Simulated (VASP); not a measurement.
The system is Pt.

```
Pt
1.0
     0.00000    1.96000    1.96000
     1.96000    0.00000    1.96000
     1.96000    1.96000    0.00000
Pt
1
Direct
  0.00000 0.00000 0.00000
```

| Property | Result |
| --- | --- |
| Program | VASP 6.6.1 |
| Task | relaxation of cell and atoms |
| Functional | r2SCAN |
| Potentials or basis | VASP PAW PBE potentials, release 64 (Pt) |
| Cutoff | 550 eV |
| k mesh | 10 × 10 × 10 |
| Occupations | fermi-dirac, width 0.05 eV |
| Spin | no spin polarisation |

At the start: pressure 5.3 GPa; volume 15.06 Å³/atom.

**Question.** How do energy, volume and symmetry change on relaxing?

**Answer.** Over 3 steps the energy falls by 4.5 meV/atom and the volume is 15.35 Å³/atom (+1.9 %); space group Fm-3m (No. 225, to 0.1 Å) before and after.

Step by step:
| step | energy change (eV) | largest force (eV/Å) | pressure (GPa) | volume (Å³) |
| --- | --- | --- | --- | --- |
| 1 | 0.0000 | 0.0000 | 5.31 | 15.06 |
| 2 | 0.0296 | 0.0000 | -12.33 | 16.17 |
| 3 | -0.0045 | 0.0000 | -0.08 | 15.35 |

Final structure:
```xyz
1
Lattice="0.0000 1.9723 1.9723 1.9723 0.0000 1.9723 1.9723 1.9723 0.0000" Properties=species:S:1:pos:R:3 pbc="T T T"
Pt    0.0000    0.0000    0.0000
```

Caveat: the PAW data sets were made with another functional, which shifts forces and pressure a little.

Run time: the r2SCAN cell relaxation behind this needed 3.1 min on one MPI rank of Intel Xeon 8259CL. The command was `mpirun -np 1 vasp_std > vasp.out`. The host was shared with other jobs.
